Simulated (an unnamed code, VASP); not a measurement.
One calculation of Cd, two programs

Contents of INCAR:

```
PREC     = Accurate       # precision mode
ENCUT    = 600            # plane-wave cutoff, eV
EDIFF    = 1E-6           # SCF threshold, eV
ISMEAR   = 0              # smearing method
SIGMA    = 0.1            # smearing width, eV
LREAL    = False          # projectors in reciprocal space
LASPH    = True           # aspherical terms in the spheres
NELM     = 100            # most SCF steps
ALGO     = Normal         # electronic algorithm
ISIF     = 3              # what is computed and relaxed
LWAVE    = False          # write WAVECAR
LCHARG   = False          # write CHGCAR
GGA      = PE             # functional
IBRION   = 2              # ionic algorithm
NSW      = 80             # ionic steps
EDIFFG   = -0.05          # ionic threshold
```

The input KPOINTS:

```
Automatic mesh
0
Gamma
  6 6 2
```

POSCAR

```
Cd
1.0
    2.9204515999      0.0000000000      0.0000000000
   -1.4602257999      2.5291852760      0.0000000000
    0.0000000000      0.0000000000      9.5374803883
Cd
4
Direct
    0.0000000000      0.0000000000      0.0000000000
    0.0000000000      0.0000000000      0.5000000000
    0.3333333333      0.6666666667      0.2500000000
    0.6666666667      0.3333333333      0.7500000000
```

Input for the unnamed code:

```yaml
crystal:
  lattice:
    - [2.9204515999, 0.0, 0.0]
    - [-1.4602257999, 2.529185276, 0.0]
    - [0.0, 0.0, 9.5374803883]
  atoms:
    - { symbol: Cd, position: [0.0, 0.0, 0.0] }
    - { symbol: Cd, position: [0.0, 0.0, 0.5] }
    - { symbol: Cd, position: [0.3333333333, 0.6666666667, 0.25] }
    - { symbol: Cd, position: [0.6666666667, 0.3333333333, 0.75] }
basis:
  ecutwfc: 420
kpoints:
  mp_grid: { grid: [6, 6, 2] }
hamiltonian:
  xc: pbe
scf:
  occupations: { method: gaussian, width: 0.1 }
output:
  forces: true
  stress: true
  eigenvalues: true
relax:
  adjacent_minimum: "off"
  f_tol: 0.05
  max_steps: 60
  cell: { stress_tol: 0.5 }
```

Alike in both runs: task relaxation of cell and atoms; functional PBE; k mesh 6 × 6 × 2; occupations gaussian, width 0.1 eV; no spin polarisation.

|  | VASP | unnamed code |
| --- | --- | --- |
| version | VASP 6.6.1 | unnamed code |
| potentials or method | VASP PAW PBE potentials, release 64 (Cd) | scalar-relativistic, plane waves, PAW |
| plane-wave cutoff (eV) | 600 | 420 |
| valence electrons in the cell | 48 | 80 |

|  | VASP | unnamed code | unnamed code less VASP |
| --- | --- | --- | --- |
| gap on the k mesh at the Fermi level, each at its own relaxed structure (eV) | none | none | - |
| relaxed volume (Å³/atom) | 23.49 | 22.84 | -0.646 |
| relaxed length of the cell vector where the two differ most in proportion (Å) | 11.849 | 10.077 | -1.7715 |

A gap of «none» marks a metal or a gap that the smearing closes. One of these differences is far larger than is usual between the two programs; its cause wasn't traced. VASP's potentials hold 48 valence electrons a cell and the unnamed code's 80, so a difference there can come from the potentials and not from the codes.

The k mesh is coarse, so the values compare programs but aren't converged. Noted on VASP's run: the volume moved by over 15 %.

Time and hardware:

|  | unnamed code | VASP |
| --- | --- | --- |
| wall time | 20 s | not given |
| run on | 1 thread | 1 core |
| processor | Arm Neoverse V1 | Intel Xeon Platinum 8259CL (Skylake/Cascade Lake) |
| launch command | `dft run input.yaml --threads 1 --pin off --max-ram 2560MiB --backend cpu --events-out ev --progress --plain --runs-dir out` | `mpirun -np 1 vasp_std > vasp.out` |

Each time is that of a single run on a shared host, so it is rough. The unnamed code's time covers its whole relaxation, of 7 steps. The unnamed code was a development build. These times show the scale of the cost.
